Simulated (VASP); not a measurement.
# Al4B3Sb (P4/mmm) in VASP: relaxation of cell and atoms with PBE

Aim: the relaxation of cell and atoms of Al4B3Sb with PBE.

All numbers are computed with VASP 6.6.1; they aren't measurements. Logs are shortened: lines on timing, memory, paths and dates and some standing lists are left out, and cuts for length are marked.

### 1 The cell of the first run

The structure is tetragonal, space group P4/mmm (No. 123). The conventional cell has a = 3.509 Å, b = 3.509 Å, c = 9.944 Å, α = 90.00°, β = 90.00°, γ = 90.00°. Within 3.2 Å of Al (site symmetry 4mm) lie 1 Sb at 2.46 Å and 5 B at 2.48 to 2.52 Å. Al (site symmetry 4/mmm) has 4 Sb at 2.48 Å and 2 B at 2.48 Å within 3.3 Å. Al (site symmetry 4/mmm) has 6 B at 2.48 to 2.49 Å within 3.3 Å. Within 3.3 Å of B (site symmetry 4mm) lie 6 Al at 2.48 to 2.49 Å. Within 3.3 Å of B (site symmetry 4/mmm) lie 6 Al at 2.48 to 2.52 Å. Sb (site symmetry 4/mmm) has 6 Al at 2.46 to 2.48 Å within 3.2 Å.

The cell was generated, and may not be a known phase.

### 2 Relaxation of cell and atoms, PBE

File INCAR:

```
SYSTEM = Al4B3Sb
PREC     = Accurate       ! precision mode
ENCUT    = 500            ! plane-wave cutoff, eV
EDIFF    = 1E-7           ! SCF threshold, eV
ISMEAR   = 0              ! smearing method
SIGMA    = 0.2            ! smearing width, eV
LREAL    = .False.        ! projectors in reciprocal space
LASPH    = .True.         ! aspherical terms in the spheres
NELM     = 120            ! most SCF steps
ALGO     = Normal         ! electronic algorithm
ISIF     = 3              ! what is computed and relaxed
LWAVE    = .False.        ! write WAVECAR
LCHARG   = .False.        ! write CHGCAR
GGA      = PE             ! functional
IBRION   = 2              ! ionic algorithm
NSW      = 36             ! ionic steps
EDIFFG   = -0.08          ! ionic threshold
GGA_COMPAT= .False.      
NELMIN   = 4
```

File KPOINTS:

```
Automatic mesh
0
Gamma
  5 5 2
  0 0 0
```

File POSCAR:

```
Al4B3Sb
1.0
    3.5090982400      0.0000000000      0.0000000000
    0.0000000000      3.5090982400      0.0000000000
    0.0000000000      0.0000000000      9.9443372400
Al B Sb
4 3 1
Direct
    0.0000000000      0.0000000000      0.2470706600
    0.5000000000      0.5000000000      0.0000000000
    0.0000000000      0.0000000000      0.7529293400
    0.5000000000      0.5000000000      0.5000000000
    0.5000000000      0.5000000000      0.7503884400
    0.0000000000      0.0000000000      0.5000000000
    0.5000000000      0.5000000000      0.2496115600
    0.0000000000      0.0000000000      0.0000000000
```

Potentials or basis: VASP PAW PBE potentials, release 64 (Al, B, Sb).

Launch:

```sh
$ cat potpaw_PBE.64/Al/POTCAR potpaw_PBE.64/B/POTCAR potpaw_PBE.64/Sb/POTCAR > POTCAR
$ mpirun -np 1 vasp_std > vasp.out
```

OUTCAR:

```text
SYSTEM = Al4B3Sb
   PREC = Accurate
   ENCUT = 500
   EDIFF = 1E-7
   ISMEAR = 0
   LREAL = .False.
   LASPH = .True.
   NELM = 120
   ISIF = 3
   GGA = PE
   IBRION = 2
   NSW = 36
   EDIFFG = -0.08
   NELMIN = 4

 ion  position               nearest neighbor table
   1  0.000  0.000  0.247-   8 2.46   7 2.48   7 2.48   7 2.48   7 2.48   6 2.52
   2  0.500  0.500  0.000-   8 2.48   8 2.48   8 2.48   8 2.48   5 2.48   7 2.48
   3  0.000  0.000  0.753-   8 2.46   5 2.48   5 2.48   5 2.48   5 2.48   6 2.52
   4  0.500  0.500  0.500-   6 2.48   6 2.48   6 2.48   6 2.48   7 2.49   5 2.49
   5  0.500  0.500  0.750-   3 2.48   3 2.48   3 2.48   3 2.48   2 2.48   4 2.49
   6  0.000  0.000  0.500-   4 2.48   4 2.48   4 2.48   4 2.48   1 2.52   3 2.52
   7  0.500  0.500  0.250-   1 2.48   1 2.48   1 2.48   1 2.48   2 2.48   4 2.49
   8  0.000  0.000  0.000-   1 2.46   3 2.46   2 2.48   2 2.48   2 2.48   2 2.48

  LATTYP: Found a simple tetragonal cell.
 ALAT       =     3.5090982400
 C/A-ratio  =     2.8338725678

  Lattice vectors:

 A1 = (   3.5090982400,   0.0000000000,   0.0000000000)
 A2 = (   0.0000000000,   3.5090982400,   0.0000000000)
 A3 = (   0.0000000000,   0.0000000000,   9.9443372400)

Analysis of symmetry for initial positions (statically):
=====================================================================
 Subroutine PRICEL returns:
 Original cell was already a primitive cell.

 Routine SETGRP: Setting up the symmetry group for a
 simple tetragonal supercell.

 Subroutine GETGRP returns: Found 16 space group operations
 (whereof 16 operations were pure point group operations)
 out of a pool of 16 trial point group operations.

The static configuration has the point symmetry D_4h.

Analysis of symmetry for dynamics (positions and initial velocities):
=====================================================================
 Subroutine PRICEL returns:
 Original cell was already a primitive cell.

 Routine SETGRP: Setting up the symmetry group for a
 simple tetragonal supercell.

 Subroutine GETGRP returns: Found 16 space group operations
 (whereof 16 operations were pure point group operations)
 out of a pool of 16 trial point group operations.

The dynamic configuration has the point symmetry D_4h.

 Subroutine INISYM returns: Found 16 space group operations
 (whereof 16 operations are pure point group operations),
 and found     1 'primitive' translations

----------------------------------------------------------------------------------------

                                     Primitive cell

  volume of cell :     122.4523

  direct lattice vectors                    reciprocal lattice vectors
     3.509098240  0.000000000  0.000000000     0.284973498  0.000000000  0.000000000
     0.000000000  3.509098240  0.000000000     0.000000000  0.284973498  0.000000000
     0.000000000  0.000000000  9.944337240     0.000000000  0.000000000  0.100559743

  length of vectors
     3.509098240  3.509098240  9.944337240     0.284973498  0.284973498  0.100559743

  position of ions in fractional coordinates (direct lattice)
     0.000000000  0.000000000  0.247070660
     0.500000000  0.500000000  0.000000000
     0.000000000  0.000000000  0.752929340
     0.500000000  0.500000000  0.500000000
     0.500000000  0.500000000  0.750388440
     0.000000000  0.000000000  0.500000000
     0.500000000  0.500000000  0.249611560
     0.000000000  0.000000000  0.000000000

  ion indices of the primitive-cell ions
   primitive index   ion index
                 1           1
                 2           2
                 3           3
                 4           4
                 5           5
                 6           6
                 7           7
                 8           8

----------------------------------------------------------------------------------------

 KPOINTS: Automatic mesh

Automatic generation of k-mesh.
 Grid dimensions read from file:
 generate k-points for:    5    5    2

 Generating k-lattice:

  Cartesian coordinates                     Fractional coordinates (reciprocal lattice)
     0.056994700  0.000000000  0.000000000     0.200000000  0.000000000  0.000000000
     0.000000000  0.056994700  0.000000000     0.000000000  0.200000000  0.000000000
     0.000000000  0.000000000  0.050279872     0.000000000  0.000000000  0.500000000

  Length of vectors
     0.056994700  0.056994700  0.050279872

  Shift w.r.t. Gamma in fractional coordinates (k-lattice)
     0.000000000  0.000000000  0.000000000

 Subroutine IBZKPT returns following result:
 ===========================================

 Found     12 irreducible k-points:

 Following reciprocal coordinates:
            Coordinates               Weight
  0.000000  0.000000  0.000000      1.000000
  0.200000  0.000000  0.000000      4.000000
  0.400000  0.000000  0.000000      4.000000
  0.200000  0.200000  0.000000      4.000000
  0.400000  0.200000  0.000000      8.000000
  0.400000  0.400000  0.000000      4.000000
  0.000000  0.000000  0.500000      1.000000
  0.200000  0.000000  0.500000      4.000000
  0.400000  0.000000  0.500000      4.000000
  0.200000  0.200000  0.500000      4.000000
  0.400000  0.200000  0.500000      8.000000
  0.400000  0.400000  0.500000      4.000000
   k-points           NKPTS =     12   k-points in BZ     NKDIM =     12   number of bands    NBANDS=     18
   number of dos      NEDOS =    301   number of ions     NIONS =      8
   total plane-waves  NPLWV =  62720
   dimension x,y,z NGX =    28 NGY =   28 NGZ =   80
   dimension x,y,z NGXF=    56 NGYF=   56 NGZF=  160
   ions per type =               4   3   1
   NGX,Y,Z   is equivalent  to a cutoff of  13.27, 13.27, 13.37 a.u.
   NGXF,Y,Z  is equivalent  to a cutoff of  26.53, 26.53, 26.75 a.u.
 SYSTEM =  Al4B3Sb
   PREC   = accura    normal or accurate (medium, high low for compatibility)
   ISTART =      0    job   : 0-new  1-cont  2-samecut
   ICHARG =      2    charge: 1-file 2-atom 10-const
   ISPIN  =      1    spin polarized calculation?
   LNONCOLLINEAR =      F non collinear calculations
   LSORBIT =      F    spin-orbit coupling
   LASPH  =      T    aspherical Exc in radial PAW
   ENCUT  =  500.0 eV  36.75 Ry    6.06 a.u.   6.40  6.40 18.13*2*pi/ulx,y,z
   NELM   =    120;   NELMIN=  4; NELMDL= -5     # of ELM steps
   EDIFF  = 0.1E-06   stopping-criterion for ELM
   LREAL  =      F    real-space projection
   EDIFFG = -.8E-01   stopping-criterion for IOM
   NSW    =     36    number of steps for IOM
   IBRION =      2    ionic relax: 0-MD 1-quasi-New 2-CG
   NFREE  =      1    steps in history (QN), initial steepest desc. (CG)
   ISIF   =      3    stress and relaxation
   ISYM   =      2    0-nonsym 1-usesym 2-fastsym
   POTIM  = 0.5000    time-step for ionic-motion
   TEBEG  =    0.0;   TEEND  =   0.0 temperature during run
   PSTRESS=    0.0 pullay stress
   NELECT =      26.0000    total number of electrons
   NUPDOWN=      -1.0000    fix difference up-down
   EMIN   =  10.00;   EMAX   =-10.00  energy-range for DOS
   EFERMI =   0.00;   METHOD = LEGACY
   ISMEAR =     0;   SIGMA  =   0.20  broadening in eV -4-tet -1-fermi 0-gaus
   EFERMI_NEDOS =   21; number of points for ismear=-14 and -15
   IALGO  =     38    algorithm
   IMIX   =      4    mixing-type and parameters
     AMIX     =   0.40;   BMIX     =  1.00
     AMIX_MAG =   1.60;   BMIX_MAG =  1.00
  volume/ion in A,a.u.               =      15.31       103.29
  Fermi-wavevector in a.u.,A,eV,Ry     =   0.976661  1.845621 12.978133  0.953866
  Thomas-Fermi vector in A             =   2.107297
   LORBIT       =      0    0 simple, 1 ext, 2 COOP (PROOUT), +10 PAW based schemes
   GGA     = PE    functional components
   LHFCALC =     F    Hartree Fock is set to
   AEXX    =    0.0000 exact exchange contribution
   IVDW    =     0    specifies the selected vdW correction
   LEPSILON=     F    determine dielectric tensor
   LRPA    =     F    only Hartree local field effects (RPA)
 conjugate gradient relaxation of ions
 non-spin polarized calculation
 Gauss-broadening in eV      SIGMA  =   0.20
  energy-cutoff  :      500.00
  volume of cell :      122.45
 maximum number of plane-waves:      3123
 NGX is ok and might be reduce to    28
   NGX = 13   NGY = 13   NGZ = 37

--------------------------------------- Ionic step        1  -------------------------------------------

 number of electron      25.9999999 magnetization

 Free energy of the ion-electron system (eV)
  ---------------------------------------------------
  ext. energy  EPLUGINS =         0.00000000
  ---------------------------------------------------
  free energy    TOTEN  =       -31.29772552 eV

  energy without entropy =      -31.20833650  energy(sigma->0) =      -31.25303101

------------------------ aborting loop because EDIFF is reached ----------------------------------------

  FORCE on cell =-STRESS in cart. coord.  units (eV):
  Direction    XX          YY          ZZ          XY          YZ          ZX
  --------------------------------------------------------------------------------------
  -------------------------------------------------------------------------------------
  Total        1.3839534      1.3839534      1.6132857      0.0000000      0.0000000     -0.0000000
  in kB       18.1077771     18.1077771     21.1083835      0.0000000      0.0000000     -0.0000000
  external PRESSURE =      19.1079792 kB  Pullay stress =       0.0000000 kB
[... 279 lines left out ...]
  energy  without entropy=      -32.6167028284  energy(sigma->0) =      -32.66136753

--------------------------------------- Ionic step        8  -------------------------------------------

 number of electron      25.9999999 magnetization

 Free energy of the ion-electron system (eV)
  ---------------------------------------------------
  ext. energy  EPLUGINS =         0.00000000
  ---------------------------------------------------
  free energy    TOTEN  =       -32.70967986 eV

  energy without entropy =      -32.62206127  energy(sigma->0) =      -32.66587056

 E-fermi :   6.7684     XC(G=0): -10.3250

 val. band max:        6.7423842216   @ k =   0.4000   0.0000   0.5000
 cond. band min:       6.8189892389   @ k =   0.2000   0.2000   0.0000
 fundamental gap:      0.0766050173
 Fermi energy:         6.7684049937

 k-point     1 :       0.0000    0.0000    0.0000
  band No.  band energies     occupation
      1      -6.1218      2.00000
      2      -3.4404      2.00000
      3      -2.5889      2.00000
      4       0.6919      2.00000
      5       1.5745      2.00000
      6       4.9673      2.00000
[... 10 lines left out ...]
     17       8.9685      0.00000
     18       9.4824      0.00000
[... 264 lines left out ...]
  FREE ENERGIE OF THE ION-ELECTRON SYSTEM (eV)
  ---------------------------------------------------
  free  energy   TOTEN  =       -32.7096798588 eV

  energy  without entropy=      -32.6220612702  energy(sigma->0) =      -32.66587056

 reached required accuracy - stopping structural energy minimisation
```

Wall time 2.8 min (1 thread of Intel Xeon 8481C, shared host); peak memory 0.26 GiB.

What came out:

| Item | Value |
| --- | --- |
| Free energy | -32.7097 eV |
| Relaxed volume | 15.13 Å³/atom |
| Relaxed cell | a = 3.539 Å, b = 3.539 Å, c = 9.664 Å, α = 90.00°, β = 90.00°, γ = 90.00° |
| Space group after relaxing (to 0.1 Å) | P4/mmm (No. 123) |
| Energy gained by relaxing | 176.5 meV/atom |
| Ionic steps | 8 |
| Pressure after relaxing | 0.1 GPa |
| Largest force after relaxing | 0.039 eV/Å |
| Band gap on the k mesh | zero (bands 13 and 14 overlap by 2.80 eV) |

Forces in eV/Å, atoms in the order of the input:
```
Al   0.000  0.000  0.039
Al   0.000  0.000  0.000
Al   0.000  0.000 -0.039
Al   0.000  0.000  0.000
B    0.000  0.000  0.012
B    0.000  0.000  0.000
B    0.000  0.000 -0.012
Sb   0.000  0.000  0.000
```

Stress tensor (GPa, compression positive):
```
 0.40  0.00  0.00
 0.00  0.40  0.00
 0.00  0.00 -0.44
```

The path:
```csv
step,energy change (eV),largest force (eV/Å),pressure (GPa),volume (Å³)
1,0.0000,3.3626,1.91,122.45
2,-0.8122,1.8336,-2.64,125.72
3,-1.1187,0.7969,-4.99,128.71
4,-1.1461,0.4067,-5.52,129.86
5,-1.2662,1.4713,2.89,118.91
6,-1.3729,0.4923,-1.05,122.95
7,-1.4083,0.1264,-0.27,121.61
8,-1.4120,0.0391,0.12,121.05
```

Final structure:
```xyz
8
Lattice="3.5392 0.0000 0.0000 0.0000 3.5392 0.0000 0.0000 0.0000 9.6638" Properties=species:S:1:pos:R:3 pbc="T T T"
Al    0.0000    0.0000    2.7553
Al    1.7696    1.7696    0.0000
Al    0.0000    0.0000    6.9085
Al    1.7696    1.7696    4.8319
B     1.7696    1.7696    7.2609
B     0.0000    0.0000    4.8319
B     1.7696    1.7696    2.4029
Sb    0.0000    0.0000    0.0000
```

Caveat: spin-orbit coupling is left out, which moves the levels of the heavy elements; the relaxation stopped at a loose force limit of 0.08 eV/Å, so its end isn't a converged minimum.

The gap in the log of VASP goes by the Fermi energy; the results here count the filled bands.